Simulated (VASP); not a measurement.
**Y: relaxation of cell and atoms with PBEsol**

Crystal: Y.

```
CELL_PARAMETERS angstrom
3.59199 0.00000 0.00000
-1.79600 3.11076 0.00000
0.00000 0.00000 5.61408
ATOMIC_POSITIONS crystal
Y 0.33333 0.66667 0.25000
Y 0.66667 0.33333 0.75000
```

```
Program                : VASP 6.6.1
Task                   : relaxation of cell and atoms
Functional             : PBEsol
Potentials or basis    : VASP PAW PBE potentials, release 64 (Y_sv)
Cutoff                 : 600 eV
k mesh                 : 16 × 16 × 8
Occupations            : fermi-dirac, width 0.1 eV
Spin                   : no spin polarisation
Target pressure        : 10 GPa
Dipole correction      : no
Further INCAR settings : ALGO = Normal; EDIFF = 1e-06; IBRION = 2; EDIFFG = -0.002; NSW = 100; ISIF = 3
```

* Relaxed volume: 26.03 Å³/atom
* Relaxed cell: a = 3.364 Å, b = 3.364 Å, c = 5.311 Å, α = 90.00°, β = 90.00°, γ = 120.00°
* Space group after relaxing (to 0.1 Å): P6_3/mmc (No. 194)
* Energy change on relaxing (the run minimises the enthalpy): +145.6 meV/atom
* Ionic steps: 12
* Pressure after relaxing: 10.0 GPa
* Band gap on the k mesh: zero (bands 11 and 12 overlap by 2.16 eV)

The path:
```
step  energy change (eV)  largest force (eV/Å)  pressure (GPa)  volume (Å³)
   1              0.0000                0.0000           -0.12        62.73
   2              0.7991                0.0000           19.36        46.41
   3              0.2850                0.0000            9.89        52.18
   4              0.2974                0.0000           10.15        51.98
   5              0.2978                0.0000           10.16        51.96
   6              0.2989                0.0000           10.16        51.94
   7              0.2986                0.0000           10.16        51.95
   8              0.2983                0.0000           10.16        51.95
   9              0.2984                0.0000           10.15        51.95
  10              0.2985                0.0000           10.17        51.95
  11              0.2845                0.0000            9.88        52.17
  12              0.2912                0.0000            9.99        52.06
```

Final structure:
```cif
data_structure
_symmetry_space_group_name_H-M 'P 1'
_symmetry_Int_Tables_number 1
_cell_length_a 3.3643
_cell_length_b 3.3643
_cell_length_c 5.3114
_cell_angle_alpha 90.000
_cell_angle_beta 90.000
_cell_angle_gamma 120.000
_cell_volume 52.06
loop_
_atom_site_label
_atom_site_type_symbol
_atom_site_fract_x
_atom_site_fract_y
_atom_site_fract_z
_atom_site_occupancy
Y1 Y 0.33333 0.66667 0.25000 1
Y2 Y 0.66667 0.33333 0.75000 1
```

Levels at points of the mesh, in eV from the Fermi level:
```tsv
k point	band 8	band 9	band 10	band 11	band 12	band 13	band 14	band 15
(0.00, 0.00, 0.00)	-21.54	-5.01	-2.28	1.77	1.91	1.91	2.24	2.71
(0.50, 0.00, 0.00)	-21.71	-1.77	-1.73	-1.26	0.46	1.58	1.78	2.54
(0.00, 0.00, 0.50)	-21.68	-3.27	-3.27	1.02	1.02	1.83	1.83	1.83
(0.50, 0.00, 0.50)	-21.84	-2.08	-2.08	-0.09	-0.09	2.20	2.20	3.31
```

It took 13 min on 1 thread of Intel(R) Xeon(R) Platinum 8488C (Sapphire Rapids), with other jobs on the host, peak memory 0.34 GiB.

Caveat: the cell is relaxed towards a set pressure, so the run minimises the enthalpy, not the energy; the volume moved by over 15 % at a fixed basis, so the end points are rough; the PAW data sets were made with another functional, which shifts forces and pressure a little.
